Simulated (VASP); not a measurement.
FrS, 2 atoms in the cell. It takes space group Pm-3m (No. 221, cubic). The conventional cell has a = 4.237 Å, b = 4.237 Å, c = 4.237 Å, α = 90.00°, β = 90.00°, γ = 90.00°. Fr (site symmetry m-3m) has 8 S at 3.67 Å and 6 Fr at 4.24 Å within 4.8 Å. S (site symmetry m-3m) has 8 Fr at 3.67 Å and 6 S at 4.24 Å within 4.8 Å. 

| Property | Result |
| --- | --- |
| Program | VASP 6.6.1 |
| Task | single point |
| Functional | PBEsol |
| Potentials or basis | VASP PAW PBE potentials, release 64 (Fr_sv, S) |
| Cutoff | 500 eV |
| k mesh | 4 × 4 × 4 |
| Occupations | gaussian, width 0.05 eV |
| Spin | no spin polarisation |
| Dipole correction | no |
| Further INCAR settings | ALGO = Normal; EDIFF = 1e-06; NBANDS = 14 |

Potentials or basis: VASP PAW PBE potentials, release 64 (Fr_sv, S).

Command:

```console
$ cat potpaw_PBE.64/Fr_sv/POTCAR potpaw_PBE.64/S/POTCAR > POTCAR
$ mpirun -np 1 vasp_std > vasp.out
```

Hardware: 1 thread of AMD EPYC 7R13 Processor (Zen 3), on a shared host.

Q: How long does it take, and how much memory?

A: Run time: 9.8 s on 1 thread of AMD EPYC 7R13 Processor (Zen 3), with other jobs on the host, peak memory 0.15 GiB. Counts: scf iterations 12, k points 10.
